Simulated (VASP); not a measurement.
Write the native input for VASP 6.6.1 that does the following.

```
Task                   : relaxation of cell and atoms
Functional             : PBEsol
Potentials or basis    : VASP PAW PBE potentials, release 64 (Bi_d)
Cutoff                 : 500 eV
k mesh                 : 16 × 16 × 16
Occupations            : gaussian, width 0.1 eV
Spin                   : no spin polarisation
Dipole correction      : no
Further INCAR settings : ALGO = Normal; EDIFF = 1e-07; IBRION = 2; EDIFFG = -0.003; NSW = 50; ISIF = 3
```

The structure of Bi lies in POSCAR:

```
Bi
1.0
   -1.9641976722      1.9641976722      1.9641976722
    1.9641976722     -1.9641976722      1.9641976722
    1.9641976722      1.9641976722     -1.9641976722
Bi
1
Direct
    0.0000000000      0.0000000000      0.0000000000
```

This isn't the form of Bi at room conditions, which is rhombohedral.

The input as run:

INCAR

```
SYSTEM = Bi
PREC = Accurate
ENCUT = 500
EDIFF = 1E-7
ISMEAR = 0
SIGMA = 0.1
LREAL = .False.
LASPH = .True.
NELM = 120
ALGO = Normal
ISIF = 3
LWAVE = .False.
LCHARG = .False.
GGA = PS
IBRION = 2
NSW = 50
EDIFFG = -0.003
GGA_COMPAT = .False.
NELMIN = 4
```

KPOINTS

```
regular mesh
0
Gamma
  16 16 16
  0 0 0
```

Potentials or basis: VASP PAW PBE potentials, release 64 (Bi_d).

Run with:

```sh
$ cat potpaw_PBE.64/Bi_d/POTCAR > POTCAR
$ mpirun -np 1 vasp_std > vasp.out
```

Results of the run:

The relaxed volume is 29.92 Å³/atom, the relaxed cell is a = 3.387 Å, b = 3.387 Å, c = 3.387 Å, α = 109.47°, β = 109.47°, γ = 109.47° and the space group after relaxing (to 0.1 Å) is Im-3m (No. 229). The energy gained by relaxing is 0.9 meV/atom and the ionic steps are 3. The pressure after relaxing is 0.0 GPa and the band gap on the k mesh is zero (an odd number of electrons rules out a gap without spin polarisation).

Caveat: the PAW data sets were made with another functional, which shifts forces and pressure a little; spin-orbit coupling is left out, which moves the levels of the heavy elements.

It used 150 s of CPU time on 1 thread of Intel Xeon 8481C, on a shared host.
